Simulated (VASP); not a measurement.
## K: single point with PBEsol

The system is K.

```
K
1.0
    10.21225    0.00000    0.00000
     0.00000   10.21225    0.00000
     0.00000    0.00000    4.38151
K
1
Direct
  0.00000 0.00000 0.00000
```

| Quantity | Value |
| --- | --- |
| Program | VASP 6.6.1 |
| Task | single point |
| Functional | PBEsol |
| Potentials or basis | VASP PAW PBE potentials, release 64 (K_sv) |
| Cutoff | 500 eV |
| k mesh | 3 × 3 × 7 |
| Occupations | gaussian, width 0.1 eV |
| Spin | no spin polarisation |

```yaml
Pressure: 0.0 GPa
Band_gap_on_the_k_mesh: zero (an odd number of electrons rules out a gap without spin polarisation)
```

Levels at points of the mesh, in eV from the Fermi level:
| k point | band 1 | band 2 | band 3 | band 4 | band 5 | band 6 | band 7 | band 8 | band 9 |
| --- | --- | --- | --- | --- | --- | --- | --- | --- | --- |
| (0.00, 0.00, 0.00) | -32.61 | -16.16 | -16.16 | -16.08 | -0.72 | 1.27 | 1.27 | 1.80 | 2.04 |

Run time: 2 min on 1 thread of Intel Xeon 8481C, with other jobs on the host, peak memory 0.47 GiB.

Caveat: the PAW data sets were made with another functional, which shifts forces and pressure a little.
